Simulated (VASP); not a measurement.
Wanted: the native input for a VASP 6.6.1 run.

```
Task                   : single point
Functional             : PBEsol
Potentials or basis    : VASP PAW PBE potentials, release 64 (Ir)
Cutoff                 : 500 eV
k mesh                 : 18 × 18 × 18
Occupations            : gaussian, width 0.1 eV
Spin                   : no spin polarisation
Dipole correction      : no
Further INCAR settings : ALGO = Normal; EDIFF = 1e-06; NBANDS = 10
```

The structure of Ir lies in POSCAR:

```
Ir
1.0
    0.0000000000      1.9150345150      1.9150345150
    1.9150345150      0.0000000000      1.9150345150
    1.9150345150      1.9150345150      0.0000000000
Ir
1
Direct
    0.0000000000      0.0000000000      0.0000000000
```

These files were run (other wordings do the same):

INCAR

```
ALGO = Normal
EDIFF = 1E-6
ENCUT = 500
GGA = PS
GGA_COMPAT = False
ISIF = 2
ISMEAR = 0
LASPH = True
LCHARG = True
LELF = True
LREAL = False
LVHAR = True
LWAVE = False
NBANDS = 10
NELM = 120
PREC = Accurate
SIGMA = 0.1
```

KPOINTS

```
k-points
0
Gamma
  18 18 18
```

Potentials or basis: VASP PAW PBE potentials, release 64 (Ir).

Command:

```bash
$ cat potpaw_PBE.64/Ir/POTCAR > POTCAR
$ mpirun -np 1 vasp_std > vasp.out
```

Results of the run:

```yaml
Pressure: 1.0 GPa
Band_gap_on_the_k_mesh: zero (an odd number of electrons rules out a gap without spin polarisation)
```

Caveat: the PAW data sets were made with another functional, which shifts forces and pressure a little; spin-orbit coupling is left out, which moves the levels of the heavy elements.

Wall time 20 s on 1 thread of Intel(R) Xeon(R) Processor (Emerald Rapids), on a shared host, peak memory 0.15 GiB.
